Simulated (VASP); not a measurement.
Crystal: Sn2PbO3.

```xyz
6
Lattice="3.6348 0.0000 0.0000 0.0000 3.6348 0.0000 0.0000 0.0000 7.7292" Properties=species:S:1:pos:R:3 pbc="T T T"
Sn    1.8174    1.8174    5.6930
Sn    0.0000    0.0000    2.0472
Pb    0.0000    0.0000    4.8056
O     1.8174    0.0000    7.7281
O     0.0000    1.8174    7.7281
O     1.8174    1.8174    2.9150
```

The cell was generated, and may not be a known phase.

| Property | Result |
| --- | --- |
| Program | VASP 6.6.1 |
| Task | relaxation of cell and atoms |
| Functional | PBE |
| Potentials or basis | VASP PAW PBE potentials, release 64 (Sn_d, Pb_d, O) |
| Cutoff | 600 eV |
| k mesh | 3 × 3 × 2 |
| Occupations | gaussian, width 0.15 eV |
| Spin | no spin polarisation |

At the start: pressure 2.1 GPa; volume 17.02 Å³/atom.

Q: Where does the relaxation end?

A: Over 32 steps the energy falls by 1404.7 meV/atom and the volume is 20.99 Å³/atom (+23.3 %); space group P4mm (No. 99, to 0.1 Å) before and after.

The path:
```tsv
step	energy change (eV)	largest force (eV/Å)	pressure (GPa)	volume (Å³)
1	0.0000	5.3654	2.07	102.12
2	-3.0651	5.2543	-5.40	104.85
3	-4.5742	5.8663	0.60	106.68
4	-5.0289	5.8609	-2.68	106.90
5	-5.7229	1.6582	0.47	106.47
6	-5.8048	1.1345	-1.03	106.58
7	-6.1107	1.1208	-0.64	105.57
8	-6.8947	2.0648	0.88	101.85
9	-6.4085	3.9317	9.11	91.83
10	-7.1856	2.2764	2.39	98.91
11	-7.1947	2.3500	3.02	97.94
12	-7.5417	1.6186	1.80	100.08
13	-7.8077	2.3011	1.16	102.75
14	-7.7129	4.1527	2.93	107.61
15	-7.8702	3.1001	1.70	104.71
16	-8.2553	0.7061	2.38	109.36
17	-8.3067	0.4926	3.13	111.56
18	-8.3592	0.5761	-1.03	118.56
19	-8.3610	0.4748	-0.43	117.41
20	-8.3758	0.2292	-0.31	118.44
21	-8.3801	0.1644	-0.20	119.30
22	-8.3932	0.1596	0.41	119.63
23	-8.4011	0.3592	1.71	120.24
24	-8.4053	0.3056	1.61	120.73
25	-8.4147	0.2329	1.33	122.18
26	-8.4190	0.2220	0.80	125.07
27	-8.4197	0.1282	0.95	124.28
28	-8.4236	0.1478	0.60	124.78
29	-8.4266	0.1911	-0.16	125.92
30	-8.4267	0.1867	-0.09	125.80
31	-8.4275	0.1192	-0.02	125.84
32	-8.4281	0.0439	0.09	125.92
```

Final structure:
```cif
data_structure
_symmetry_space_group_name_H-M 'P 1'
_symmetry_Int_Tables_number 1
_cell_length_a 3.6951
_cell_length_b 3.6951
_cell_length_c 9.2223
_cell_angle_alpha 90.000
_cell_angle_beta 90.000
_cell_angle_gamma 90.000
_cell_volume 125.92
loop_
_atom_site_label
_atom_site_type_symbol
_atom_site_fract_x
_atom_site_fract_y
_atom_site_fract_z
_atom_site_occupancy
Sn1 Sn 0.50000 0.50000 0.88180 1
Sn2 Sn 0.00000 0.00000 0.14613 1
Pb1 Pb 0.00000 0.00000 0.48570 1
O1 O 0.50000 0.00000 0.01554 1
O2 O 0.00000 0.50000 0.01554 1
O3 O 0.50000 0.50000 0.45529 1
```

Caveat: the k points lie up to 0.57 Å⁻¹ apart in the final cell; the volume moved by over 15 % at a fixed basis, so the end points are rough; the relaxation stopped at a loose force limit of 0.08 eV/Å, so its end isn't a converged minimum.

The PBE cell relaxation behind this (6 atoms in its input) needed 11 min (wall time) on one MPI rank of Intel Xeon 8481C. The command was `mpirun -np 1 vasp_std > vasp.out`. The host was shared, so the time is rough.
